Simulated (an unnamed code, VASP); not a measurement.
One calculation of AlBP2, two programs

```xyz
4
Lattice="3.4208 0.0000 0.0000 0.0000 3.4208 0.0000 0.0000 0.0000 5.1071" Properties=species:S:1:pos:R:3 pbc="T T T"
B     0.0000    0.0000    0.0000
P     0.0000    1.7104    1.0681
P     1.7104    0.0000    4.0391
Al    1.7104    1.7104    2.5536
```

Alike in both runs: task single point; functional r2SCAN; k mesh 6 × 6 × 4; no spin polarisation.

|  | VASP | unnamed code |
| --- | --- | --- |
| version | VASP 6.6.1 | unnamed code |
| potentials or method | VASP PAW PBE potentials, release 64 (B, P, Al) | plane waves, PAW |
| plane-wave cutoff (eV) | 520 | 500 |
| occupations | gaussian, width 0.01 eV | fixed |
| valence electrons in the cell | 16 | 16 |

|  | VASP | unnamed code | unnamed code less VASP |
| --- | --- | --- | --- |
| gap on the k mesh at the Fermi level (eV) | 0.91 | 0.91 | -0.007 |
| pressure (GPa) | 7.9 | 8.3 | +0.44 |
| rms of the force components (eV/Å) | 0.059 | 0.069 | +0.0098 |

VASP's potentials were made for PBE, not for r2SCAN.

Cost of the runs:

- unnamed code: 4 s of wall time on 2 threads of an Arm Neoverse V1, started by `dft run input.yaml --threads 2 --pin off --max-ram 2764MiB --backend cpu --events-out ev --progress --plain --runs-dir out`.

Each run was timed once on a shared host, so it is rough. A time includes anything else that the run computed. The unnamed code was a development build.
